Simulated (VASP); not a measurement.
## Li: single point with PBE

The system is Li.

```
CELL_PARAMETERS angstrom
3.03439 0.00000 0.00000
-1.51719 2.62786 0.00000
0.00000 0.00000 10.21621
ATOMIC_POSITIONS crystal
Li 0.00000 0.00000 0.00000
Li 0.33333 0.66667 0.25000
Li 0.00000 0.00000 0.50000
Li 0.66667 0.33333 0.75000
```

This isn't the form of Li at room conditions, which is bcc.

```
Program             : VASP 6.6.1
Task                : single point
Functional          : PBE
Potentials or basis : VASP PAW PBE potentials, release 64 (Li_sv)
Cutoff              : 750 eV
k mesh              : 6 × 6 × 2
Occupations         : gaussian, width 0.1 eV
Spin                : no spin polarisation
```

* Pressure: -0.2 GPa
* Band gap on the k mesh: zero (bands 6 and 7 overlap by 4.15 eV)

Stress tensor (GPa, compression positive):
```
 0.66  0.00  0.00
 0.00  0.66  0.00
 0.00  0.00 -1.86
```

Levels at points of the mesh, in eV from the Fermi level:
```csv
k point,band 2,band 3,band 4,band 5,band 6,band 7,band 8,band 9,band 10,band 11
"(0.00, 0.00, 0.00)",-46.44,-46.44,-46.43,-3.48,-2.42,-2.41,-0.09,2.74,7.56,7.56
"(0.50, 0.00, 0.00)",-46.43,-46.43,-46.43,0.09,0.62,0.80,1.37,3.45,3.52,4.98
"(0.00, 0.00, 0.50)",-46.45,-46.44,-46.44,-3.22,-3.22,-1.14,-1.14,4.42,4.42,11.27
"(0.50, 0.00, 0.50)",-46.43,-46.43,-46.43,0.26,0.26,1.16,1.16,3.75,3.75,4.60
```

Run time: 39 s on 1 thread of Intel Xeon 8259CL, on a shared host, peak memory 0.25 GiB.

Caveat: the k points lie up to 0.40 Å⁻¹ apart, too coarse for converged energies and pressures of a metal.
